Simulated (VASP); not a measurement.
# Na3Al in VASP: notebook

Runs on Na3Al. Level: PBEsol. Tasks: single point.

All numbers are computed with VASP 6.6.1; they aren't measurements. Logs are shortened: lines on timing, memory, paths and dates and some standing lists are left out, and cuts for length are marked.

### Step 1. The cell of the first run

It takes space group Fm-3m (No. 225, cubic). Conventional cell: a = 7.666 Å, b = 7.666 Å, c = 7.666 Å, α = 90.00°, β = 90.00°, γ = 90.00°. Within 4.4 Å of Na (site symmetry -43m) lie 10 Na at 3.32 to 3.83 Å and 4 Al at 3.32 Å. Within 4.4 Å of Na (site symmetry m-3m) lie 8 Na at 3.32 Å and 6 Al at 3.83 Å. Within 4.4 Å of Al (site symmetry m-3m) lie 14 Na at 3.32 to 3.83 Å.

### Step 2. Single point, PBEsol

The input, INCAR:

```
SYSTEM = Na3Al
PREC = Accurate
ENCUT = 520
EDIFF = 1E-6
ISMEAR = -1
SIGMA = 0.1
LREAL = .False.
LASPH = .True.
NELM = 100
ALGO = Normal
ISIF = 2
LWAVE = .False.
LCHARG = .True.
GGA = PS
LELF = .True.
LVHAR = .True.
NBANDS = 20
```

The input, KPOINTS:

```
regular mesh
0
Gamma
  5 5 5
  0 0 0
```

The input, POSCAR:

```
Na3Al
1.0
    0.0000000000      3.8330000000      3.8330000000
    3.8330000000      0.0000000000      3.8330000000
    3.8330000000      3.8330000000      0.0000000000
Na Al
3 1
Direct
    0.2500000000      0.2500000000      0.2500000000
    0.7500000000      0.7500000000      0.7500000000
    0.5000000000      0.5000000000      0.5000000000
    0.0000000000      0.0000000000      0.0000000000
```

Potentials or basis: VASP PAW PBE potentials, release 64 (Na_pv, Al).

Run with:

```bash
$ cat potpaw_PBE.64/Na_pv/POTCAR potpaw_PBE.64/Al/POTCAR > POTCAR
$ mpirun -np 1 vasp_std > vasp.out
```

OUTCAR:

```text
SYSTEM = Na3Al
   PREC = Accurate
   ENCUT = 520
   EDIFF = 1E-6
   ISMEAR = -1
   LREAL = .False.
   LASPH = .True.
   NELM = 100
   ISIF = 2
   GGA = PS

 ion  position               nearest neighbor table
   1  0.250  0.250  0.250-
   2  0.750  0.750  0.750-
   3  0.500  0.500  0.500-
   4  0.000  0.000  0.000-

  LATTYP: Found a face centered cubic cell.
 ALAT       =     7.6660000000

  Lattice vectors:

 A1 = (   0.0000000000,   3.8330000000,   3.8330000000)
 A2 = (   3.8330000000,   0.0000000000,   3.8330000000)
 A3 = (   3.8330000000,   3.8330000000,   0.0000000000)

Analysis of symmetry for initial positions (statically):
=====================================================================
 Subroutine PRICEL returns:
 Original cell was already a primitive cell.

 Routine SETGRP: Setting up the symmetry group for a
 face centered cubic supercell.

 Subroutine GETGRP returns: Found 48 space group operations
[... 9 lines left out ...]

 Routine SETGRP: Setting up the symmetry group for a
 face centered cubic supercell.

 Subroutine GETGRP returns: Found 48 space group operations
[... 11 lines left out ...]
                                     Primitive cell

  volume of cell :     112.6280

  direct lattice vectors                    reciprocal lattice vectors
     0.000000000  3.833000000  3.833000000    -0.130446126  0.130446126  0.130446126
     3.833000000  0.000000000  3.833000000     0.130446126 -0.130446126  0.130446126
     3.833000000  3.833000000  0.000000000     0.130446126  0.130446126 -0.130446126

  length of vectors
     5.420680585  5.420680585  5.420680585     0.225939317  0.225939317  0.225939317

  position of ions in fractional coordinates (direct lattice)
     0.250000000  0.250000000  0.250000000
     0.750000000  0.750000000  0.750000000
     0.500000000  0.500000000  0.500000000
     0.000000000  0.000000000  0.000000000

  ion indices of the primitive-cell ions
   primitive index   ion index
                 1           1
                 2           2
                 3           3
                 4           4

----------------------------------------------------------------------------------------

 KPOINTS: regular mesh

Automatic generation of k-mesh.
 Grid dimensions read from file:
 generate k-points for:    5    5    5

 Generating k-lattice:

  Cartesian coordinates                     Fractional coordinates (reciprocal lattice)
    -0.026089225  0.026089225  0.026089225     0.200000000  0.000000000  0.000000000
     0.026089225 -0.026089225  0.026089225     0.000000000  0.200000000  0.000000000
     0.026089225  0.026089225 -0.026089225     0.000000000  0.000000000  0.200000000

  Length of vectors
     0.045187863  0.045187863  0.045187863

  Shift w.r.t. Gamma in fractional coordinates (k-lattice)
     0.000000000  0.000000000  0.000000000

 Subroutine IBZKPT returns following result:
 ===========================================

 Found     10 irreducible k-points:

 Following reciprocal coordinates:
            Coordinates               Weight
  0.000000  0.000000  0.000000      1.000000
  0.200000  0.000000  0.000000      8.000000
  0.400000  0.000000  0.000000      8.000000
  0.200000  0.200000  0.000000      6.000000
  0.400000  0.200000  0.000000     24.000000
 -0.400000  0.200000  0.000000     24.000000
 -0.200000  0.200000  0.000000     12.000000
  0.400000  0.400000  0.000000      6.000000
 -0.400000  0.400000  0.000000     12.000000
 -0.400000  0.400000  0.200000     24.000000
   k-points           NKPTS =     10   k-points in BZ     NKDIM =     10   number of bands    NBANDS=     20
   number of dos      NEDOS =    301   number of ions     NIONS =      4
   total plane-waves  NPLWV =  64000
   dimension x,y,z NGX =    40 NGY =   40 NGZ =   40
   dimension x,y,z NGXF=    80 NGYF=   80 NGZF=   80
   ions per type =               3   1
   NGX,Y,Z   is equivalent  to a cutoff of  12.27, 12.27, 12.27 a.u.
   NGXF,Y,Z  is equivalent  to a cutoff of  24.54, 24.54, 24.54 a.u.
 SYSTEM =  Na3Al
   PREC   = accura    normal or accurate (medium, high low for compatibility)
   ISTART =      0    job   : 0-new  1-cont  2-samecut
   ICHARG =      2    charge: 1-file 2-atom 10-const
   ISPIN  =      1    spin polarized calculation?
   LNONCOLLINEAR =      F non collinear calculations
   LSORBIT =      F    spin-orbit coupling
   LASPH  =      T    aspherical Exc in radial PAW
   ENCUT  =  520.0 eV  38.22 Ry    6.18 a.u.  10.08 10.08 10.08*2*pi/ulx,y,z
   NELM   =    100;   NELMIN=  2; NELMDL= -5     # of ELM steps
   EDIFF  = 0.1E-05   stopping-criterion for ELM
   LREAL  =      F    real-space projection
   EDIFFG = 0.1E-04   stopping-criterion for IOM
   NSW    =      0    number of steps for IOM
   IBRION =     -1    ionic relax: 0-MD 1-quasi-New 2-CG
   NFREE  =      0    steps in history (QN), initial steepest desc. (CG)
   ISIF   =      2    stress and relaxation
   ISYM   =      2    0-nonsym 1-usesym 2-fastsym
   POTIM  = 0.5000    time-step for ionic-motion
   TEBEG  =    0.0;   TEEND  =   0.0 temperature during run
   PSTRESS=    0.0 pullay stress
   NELECT =      24.0000    total number of electrons
   NUPDOWN=      -1.0000    fix difference up-down
   EMIN   =  10.00;   EMAX   =-10.00  energy-range for DOS
   EFERMI =   0.00;   METHOD = LEGACY
   ISMEAR =    -1;   SIGMA  =   0.10  broadening in eV -4-tet -1-fermi 0-gaus
   EFERMI_NEDOS =   21; number of points for ismear=-14 and -15
   IALGO  =     38    algorithm
   IMIX   =      4    mixing-type and parameters
     AMIX     =   0.40;   BMIX     =  1.00
     AMIX_MAG =   1.60;   BMIX_MAG =  1.00
  volume/ion in A,a.u.               =      28.16       190.01
  Fermi-wavevector in a.u.,A,eV,Ry     =   0.977829  1.847830 13.009215  0.956150
  Thomas-Fermi vector in A             =   2.108557
   LORBIT       =      0    0 simple, 1 ext, 2 COOP (PROOUT), +10 PAW based schemes
   GGA     = PS    functional components
   LHFCALC =     F    Hartree Fock is set to
   AEXX    =    0.0000 exact exchange contribution
   IVDW    =     0    specifies the selected vdW correction
   LEPSILON=     F    determine dielectric tensor
   LRPA    =     F    only Hartree local field effects (RPA)
 non-spin polarized calculation
  energy-cutoff  :      520.00
  volume of cell :      112.63
 maximum number of plane-waves:      3071
   NGX = 21   NGY = 21   NGZ = 21

 number of electron      23.9999987 magnetization

 Free energy of the ion-electron system (eV)
  ---------------------------------------------------
  ext. energy  EPLUGINS =         0.00000000
  ---------------------------------------------------
  free energy    TOTEN  =        -7.57824269 eV

  energy without entropy =       -7.50521310  energy(sigma->0) =       -7.54172789

 E-fermi :   1.3918     XC(G=0):  -7.5556

 val. band max:        1.3828214057   @ k =  -0.4000   0.4000   0.0000
 cond. band min:       1.6703638775   @ k =   0.4000   0.2000   0.0000
 fundamental gap:      0.2875424717
 Fermi energy:         1.3918373417

 k-point     1 :       0.0000    0.0000    0.0000
  band No.  band energies     occupation
      1     -23.1655      2.00000
      2     -23.1655      2.00000
      3     -23.1655      2.00000
      4     -22.7226      2.00000
      5     -22.7226      2.00000
      6     -22.7226      2.00000
[... 12 lines left out ...]
     19       6.2784      0.00000
     20       6.9065      0.00000

 k-point     2 :       0.2000    0.0000    0.0000
  band No.  band energies     occupation
      1     -23.1658      2.00000
      2     -23.1658      2.00000
      3     -23.1657      2.00000
      4     -22.7212      2.00000
      5     -22.7212      2.00000
      6     -22.7209      2.00000
[... 12 lines left out ...]
     19       5.6354      0.00000
     20       6.4856      0.00000

 k-point     3 :       0.4000    0.0000    0.0000
  band No.  band energies     occupation
      1     -23.1661      2.00000
      2     -23.1661      2.00000
      3     -23.1659      2.00000
      4     -22.7178      2.00000
      5     -22.7178      2.00000
      6     -22.7178      2.00000
[... 12 lines left out ...]
     19       7.0847      0.00000
     20       7.6004      0.00000

 k-point     4 :       0.2000    0.2000    0.0000
  band No.  band energies     occupation
      1     -23.1660      2.00000
      2     -23.1660      2.00000
      3     -23.1653      2.00000
      4     -22.7225      2.00000
      5     -22.7225      2.00000
      6     -22.7172      2.00000
[... 12 lines left out ...]
     19       6.6756      0.00000
     20       7.5169      0.00000

 k-point     5 :       0.4000    0.2000    0.0000
  band No.  band energies     occupation
      1     -23.1664      2.00000
      2     -23.1663      2.00000
      3     -23.1654      2.00000
      4     -22.7214      2.00000
      5     -22.7210      2.00000
      6     -22.7199      2.00000
[... 12 lines left out ...]
     19       7.7627      0.00000
     20       7.9942      0.00000

 k-point     6 :      -0.4000    0.2000    0.0000
  band No.  band energies     occupation
      1     -23.1663      2.00000
      2     -23.1662      2.00000
      3     -23.1659      2.00000
      4     -22.7227      2.00000
      5     -22.7191      2.00000
      6     -22.7176      2.00000
[... 12 lines left out ...]
     19       6.9054      0.00000
     20       7.6946      0.00000

 k-point     7 :      -0.2000    0.2000    0.0000
  band No.  band energies     occupation
      1     -23.1661      2.00000
      2     -23.1660      2.00000
      3     -23.1658      2.00000
      4     -22.7229      2.00000
      5     -22.7177      2.00000
      6     -22.7170      2.00000
[... 12 lines left out ...]
     19       7.6699      0.00000
     20       7.8448      0.00000

 k-point     8 :       0.4000    0.4000    0.0000
  band No.  band energies     occupation
      1     -23.1668      2.00000
      2     -23.1668      2.00000
      3     -23.1650      2.00000
      4     -22.7249      2.00000
      5     -22.7222      2.00000
      6     -22.7222      2.00000
[... 12 lines left out ...]
     19       7.8261      0.00000
     20       9.3895      0.00000

 k-point     9 :      -0.4000    0.4000    0.0000
  band No.  band energies     occupation
      1     -23.1668      2.00000
      2     -23.1667      2.00000
      3     -23.1653      2.00000
      4     -22.7260      2.00000
      5     -22.7214      2.00000
      6     -22.7208      2.00000
[... 12 lines left out ...]
     19       7.5602      0.00000
     20       9.4328      0.00000

 k-point    10 :      -0.4000    0.4000    0.2000
  band No.  band energies     occupation
      1     -23.1668      2.00000
      2     -23.1662      2.00000
      3     -23.1656      2.00000
      4     -22.7244      2.00000
      5     -22.7227      2.00000
      6     -22.7174      2.00000
[... 12 lines left out ...]
     19       7.3822      0.00000
     20       9.1067      0.00000

------------------------ aborting loop because EDIFF is reached ----------------------------------------

  FORCE on cell =-STRESS in cart. coord.  units (eV):
  Direction    XX          YY          ZZ          XY          YZ          ZX
  --------------------------------------------------------------------------------------
  -------------------------------------------------------------------------------------
  Total       -0.1893410     -0.1893410     -0.1893410     -0.0000000      0.0000000      0.0000000
  in kB       -2.6934495     -2.6934495     -2.6934495     -0.0000000      0.0000000      0.0000000
  external PRESSURE =      -2.6934495 kB  Pullay stress =       0.0000000 kB

 VOLUME and BASIS-vectors are now :
 -----------------------------------------------------------------------------
  energy-cutoff  :      520.00
  volume of cell :      112.63
      direct lattice vectors                 reciprocal lattice vectors
     0.000000000  3.833000000  3.833000000    -0.130446126  0.130446126  0.130446126
     3.833000000  0.000000000  3.833000000     0.130446126 -0.130446126  0.130446126
     3.833000000  3.833000000  0.000000000     0.130446126  0.130446126 -0.130446126

 POSITION                                       TOTAL-FORCE (eV/Angst)
 -----------------------------------------------------------------------------------
      1.91650      1.91650      1.91650        -0.000000     -0.000000     -0.000000
      5.74950      5.74950      5.74950         0.000000      0.000000      0.000000
      3.83300      3.83300      3.83300        -0.000000     -0.000000      0.000000
      0.00000      0.00000      0.00000        -0.000000     -0.000000      0.000000
 -----------------------------------------------------------------------------------
    total drift:                               -0.000000     -0.000000      0.000000

  FREE ENERGIE OF THE ION-ELECTRON SYSTEM (eV)
  ---------------------------------------------------
  free  energy   TOTEN  =        -7.5782426884 eV

  energy  without entropy=       -7.5052131005  energy(sigma->0) =       -7.54172789
```

Wall time 25 s (1 thread of Intel Xeon 6975P-C, shared host); peak memory 0.23 GiB.

Results:

```
Free energy            : -7.5782 eV
Pressure               : -0.3 GPa
Band gap on the k mesh : zero (band 12 reaches 2.52 eV, above the bottom of band 13 at 0.96 eV)
```

Caveat: the PAW data sets were made with another functional, which shifts forces and pressure a little.

### Step 3. Single point, PBEsol

The input, INCAR:

```
ALGO = Normal
EDIFF = 1E-6
ENCUT = 520
GGA = PS
ISIF = 2
ISMEAR = -1
LASPH = T
LCHARG = T
LELF = T
LREAL = F
LVHAR = T
LWAVE = F
NBANDS = 20
NELM = 60
PREC = Accurate
SIGMA = 0.1
```

The input, KPOINTS:

```
k-points
0
Gamma
  5 5 5
```

POSCAR: that of step 2 with these lines changed.

```diff
@@ -9,3 +9,3 @@
     0.2500000000      0.2500000000      0.2500000000
-    0.7500000000      0.7500000000      0.7500000000
+    0.7434776937      0.7434776937      0.7565223063
     0.5000000000      0.5000000000      0.5000000000
```

Potentials or basis: VASP PAW PBE potentials, release 64 (Na_pv, Al).

Run with:

```bash
$ cat potpaw_PBE.64/Na_pv/POTCAR potpaw_PBE.64/Al/POTCAR > POTCAR
$ mpirun -np 1 vasp_std > vasp.out
```

Run time: 53 s. Hardware: 1 thread of Intel Xeon 6975P-C, shared host; peak memory 0.25 GiB.

Results (log left out):

- Free energy: -7.5765 eV
- Pressure: -0.3 GPa
- Largest force: 0.070 eV/Å
- Band gap on the k mesh: zero (band 12 reaches 2.52 eV, above the bottom of band 13 at 0.95 eV)

Forces in eV/Å, atoms in the order of the input:
```
Na   0.000  0.000 -0.011
Na   0.000  0.000  0.070
Na   0.000  0.000 -0.027
Al   0.000  0.000 -0.032
```

Levels at points of the mesh, in eV from the Fermi level:
```csv
k point,band 9,band 10,band 11,band 12,band 13,band 14,band 15,band 16
"(0.00, 0.00, 0.00)",-24.10,-5.40,1.11,1.12,1.14,1.62,3.25,3.25
```

Caveat: the PAW data sets were made with another functional, which shifts forces and pressure a little.

[end of part 1 of 2]
